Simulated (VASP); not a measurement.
Here is a VASP 6.6.1 calculation.

INCAR

```
SYSTEM = BiTe
  PREC = Accurate
  ENCUT = 520
  EDIFF = 1E-6
  ISMEAR = 0
  SIGMA = 0.15
  LREAL = .FALSE.
  LASPH = .TRUE.
  NELM = 80
  ALGO = Normal
  ISIF = 2
  LWAVE = .FALSE.
  LCHARG = .TRUE.
  GGA = PE
  LELF = .TRUE.
  LVHAR = .TRUE.
  NBANDS = 18
```

The input KPOINTS:

```
regular mesh
0
G
  12 12 12
  0 0 0
```

The input POSCAR:

```
BiTe
1.0
    2.4227077728      1.3987509848      3.1182544372
   -2.4227077728      1.3987509848      3.1182544372
    0.0000000000     -2.7975019696      3.1182544372
Bi Te
1 1
Direct
    0.5000000000      0.5000000000      0.5000000000
    0.0000000000      0.0000000000      0.0000000000
```

Potentials or basis: VASP PAW PBE potentials, release 64 (Bi_d, Te).

Run with:

```console
$ cat potpaw_PBE.64/Bi_d/POTCAR potpaw_PBE.64/Te/POTCAR > POTCAR
$ mpirun -np 1 vasp_std > vasp.out
```

(1) Predict the band gap on the k mesh.

(2) Predict the pressure.

## Answers

(1) zero (an odd number of electrons rules out a gap without spin polarisation).

(2) 2.5 GPa.

Caveat: the cell differs from its parent crystal (strain -0.0600 x Voigt [0, 0, 1, 0, 0, 0]); spin-orbit coupling is left out, which moves the levels of the heavy elements; an odd number of electrons without spin polarisation forces a metal; a magnetic or distorted state may lie lower.

Time and hardware: the PBE single point behind this (2 atoms in its input) needed 52 s of wall time on one MPI rank of Intel Xeon 6975P-C (Granite Rapids). The host was shared with other jobs.
